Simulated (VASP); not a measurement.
Crystal: CuO.

```xyz
4
Lattice="2.8795 0.0000 0.0000 0.0391 2.8793 0.0000 0.0175 0.0172 5.1763" Properties=species:S:1:pos:R:3 pbc="T T T"
Cu    0.0195    1.4396    0.0000
Cu    1.4485    0.0086    2.5882
O     2.8881    0.0177    3.8817
O     0.0479    2.8788    1.2947
```

```yaml
Program: VASP 6.6.1
Task: relaxation of cell and atoms
Functional: PBE
Dispersion: D3(BJ)
Potentials_or_basis: VASP PAW PBE potentials, release 64 (Cu, O)
Cutoff: 600 eV
k_mesh: 9 × 9 × 5
Occupations: fermi-dirac, width 0.05 eV
Spin: no spin polarisation
```

At the start: pressure 2.4 GPa; volume 10.73 Å³/atom.

Task: Where does the relaxation end?

Result: Over 5 steps the energy falls by 2.0 meV/atom and the volume is 10.94 Å³/atom (+1.9 %); space group P4_2/mmc (No. 131, to 0.1 Å) before and after.

The path:
```
step  energy change (eV)  largest force (eV/Å)  pressure (GPa)  volume (Å³)
   1              0.0000                0.0113            2.43        42.92
   2             -0.0049                0.0047           -1.23        43.94
   3             -0.0058                0.0056           -0.21        43.64
   4             -0.0075                0.0031           -0.12        43.69
   5             -0.0082                0.0042            0.00        43.74
```

Final structure:
```
Cu O
1.0
     2.91355   -0.00136   -0.00008
     0.03817    2.91287    0.00016
     0.01755    0.01774    5.15391
Cu O
2 2
Direct
  0.00000 0.50000 0.00000
  0.50000 0.00000 0.50000
  0.99856 0.00149 0.75004
  0.00144 0.99851 0.24996
```

Cost: the PBE+D3(BJ) cell relaxation behind this (4 atoms in its input) needed 4.9 min of wall time on one MPI rank of Intel Xeon 6975P-C (Granite Rapids). Command: `mpirun -np 1 vasp_std > vasp.out`. The host was shared, so the time is rough.
